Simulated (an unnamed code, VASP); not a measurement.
# Two plane-wave programs on TaSi3

```
Ta Si
1.0
     3.85437    0.00000    0.00000
     0.00000    3.85437    0.00000
     0.00000    0.00000    3.85437
Ta Si
1 3
Cartesian
  1.9272 1.9272 1.9272
  1.9272 0.0000 0.0000
  0.0000 1.9272 0.0000
  0.0000 0.0000 1.9272
```

Alike in both runs: functional PBEsol; k mesh 6 × 6 × 6; occupations gaussian, width 0.1 eV; no spin polarisation.

The unnamed code relaxed the structure, and its values are those at the end. VASP's run is a single point on that final structure, the one shown.

|  | VASP | unnamed code |
| --- | --- | --- |
| version | VASP 6.6.1 | unnamed code |
| potentials or method | VASP PAW PBE potentials, release 64 (Ta_pv, Si) | scalar-relativistic, plane waves, PAW |
| plane-wave cutoff (eV) | 520 | 420 |
| valence electrons in the cell | 23 | 25 |

|  | VASP | unnamed code | unnamed code less VASP |
| --- | --- | --- | --- |
| gap on the k mesh at the Fermi level (eV) | none | none | - |
| pressure (GPa) | 0.7 | 0.4 | -0.29 |

VASP's potentials were made for PBE, not for PBEsol. A gap of «none» marks a metal or a gap that the smearing closes. VASP's potentials hold 23 valence electrons a cell and the unnamed code's 25, so a difference there can come from the potentials and not from the codes.

Neither program's run includes spin-orbit coupling.

Cost of the runs:

|  | unnamed code | VASP |
| --- | --- | --- |
| wall time | 6.4 s | not given |
| run on | 1 thread | 1 core |
| processor | Arm Neoverse V2 | Intel Xeon Platinum 8488C (Sapphire Rapids) |
| launch command | `dft run input.yaml --threads 1 --pin off --max-ram 2560MiB --backend cpu --events-out ev --progress --plain --runs-dir out` | `mpirun -np 1 vasp_std > vasp.out` |

Each run was timed once on a host shared with other jobs, which can slow it. The unnamed code's time covers its whole relaxation, of 7 steps. The unnamed code was a development build. These times show the scale of the cost.
